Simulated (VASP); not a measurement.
Runs of VASP 6.6.1 on TiGe. The structure is that of space group F-43m (No. 216), or close to it. The cells are those of the table. 

| cell | gap on the mesh (eV) | pressure (GPa) |
| --- | --- | --- |
| a = 3.920 Å, angles 60.0°, 2 atoms | none | (a) |
| a = 4.091 Å, angles 60.0°, 2 atoms | 0.20 | 2.0 |
| a = 4.036 Å, angles 60.0°, 2 atoms | (b) | 5.1 |
| a = 4.134 Å, angles 60.0°, 2 atoms | 0.25 | 0.1 |

Alike in all rows: task single point; level PBE; potentials or basis VASP PAW PBE potentials, release 64 (Ti_sv, Ge_d); no spin polarisation; k mesh 10 × 10 × 10; cutoff (eV) 500; smearing gaussian 0.01 eV.

Question: Estimate the missing entries.

Answer: (a) 13.0; (b) 0.14.

Caveats: the cell stands under pressure (at least some runs).

A k mesh can miss the band edges, and the runs leave out spin-orbit coupling on Ge.

A gap of «none» marks levels without a gap at the run's occupations.

Run times: 4 timed runs behind this (PBE single point; inputs of 2 atoms) needed 43 to 63 s of wall time each, on one MPI rank of Intel Xeon (Emerald Rapids) or Intel Xeon 8481C. Launch command: `mpirun -np 1 vasp_std > vasp.out`. The hosts were shared with other jobs.
